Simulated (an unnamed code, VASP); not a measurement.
## Two plane-wave programs on BP

File INCAR:

```
SYSTEM = BP
PREC     = Accurate       ! precision mode
ENCUT    = 420            ! plane-wave cutoff, eV
EDIFF    = 1E-6           ! SCF threshold, eV
ISMEAR   = 0              ! smearing method
SIGMA    = 0.04           ! smearing width, eV
LREAL    = .False.        ! projectors in reciprocal space
LASPH    = .True.         ! aspherical terms in the spheres
NELM     = 120            ! most SCF steps
ALGO     = Normal         ! electronic algorithm
ISIF     = 2              ! what is computed and relaxed
LWAVE    = .False.        ! write WAVECAR
LCHARG   = .False.        ! write CHGCAR
LDIPOL   = .True.       
IDIPOL   = 3            
DIPOL    = 0.5 0.5 0.658
GGA      = PS             ! functional
NBANDS   = 11             ! bands
GGA_COMPAT= .False.      
NELMDL   = -8
```

The input KPOINTS:

```
regular mesh
0
Gamma
  12 12 1
  0 0 0
```

The input POSCAR:

```
BP
1.0
    3.2175800203      0.0000000000      0.0000000000
   -1.6087900101      2.7865060363      0.0000000000
    0.0000000000      0.0000000000     21.4000000000
B P
1 1
Direct
    0.3333333333      0.6666666667      0.6585048832
    0.0000000000      0.0000000000      0.6581721378
```

Input for the unnamed code:

```yaml
crystal:
  lattice:
    - [3.2175800203, 0.0, 0.0]
    - [-1.6087900101, 2.7865060363, 0.0]
    - [0.0, 0.0, 21.4]
  atoms:
    - { symbol: B, position: [0.3333333333, 0.6666666667, 0.6585048832] }
    - { symbol: P, position: [0.0, 0.0, 0.6581721378] }
basis:
  ecutwfc: 420
kpoints:
  mp_grid: { grid: [12, 12, 1] }
hamiltonian:
  xc: pbesol
  pseudopotentials: { kind: paw, paw: { folder: soft_1 } }
scf:
  occupations: { method: gaussian, width: 0.04 }
  n_extra_bands: 6
  max_iter: 160
output:
  forces: true
  eigenvalues: true
  write_density: true
  write_potential: true
  elf: true
  volumetric_format: npy
efield:
  axis: 3
  dipole_correction: true
```

Alike in both runs: task single point; functional PBEsol; k mesh 12 × 12 × 1; occupations gaussian, width 0.04 eV; no spin polarisation.

|  | VASP | unnamed code |
| --- | --- | --- |
| version | VASP 6.6.1 | unnamed code |
| potentials or method | VASP PAW PBE potentials, release 64 (B, P) | scalar-relativistic, plane waves, PAW |
| plane-wave cutoff (eV) | 420 | 420 |
| valence electrons in the cell | 8 | 8 |

|  | VASP | unnamed code | unnamed code less VASP |
| --- | --- | --- | --- |
| gap on the k mesh at the Fermi level (eV) | 0.89 | 0.87 | -0.013 |
| least direct gap on the mesh (eV) | 0.89 | 0.87 | -0.013 |
| rms of the force components (eV/Å) | 0.011 | 0.011 | +0.0001 |

VASP's potentials were made for PBE, not for PBEsol, and the unnamed code warns of the same on its side. Atom by atom the forces differ by 0.000 eV/Å (rms over components). With one functional, cell and mesh, what is left measures potentials, basis and numerics.

Time and hardware:

- unnamed code: 1.7 s of wall time on 2 threads of an Intel Xeon Platinum 8559C (Emerald Rapids), started by `dft run input.yaml --threads 2 --pin off --max-ram 5120MiB --backend cpu --events-out ev --progress --plain --runs-dir out`.

Each time is that of a single run on a shared host, so it is rough. A time includes anything else that the run computed. The unnamed code was a development build.
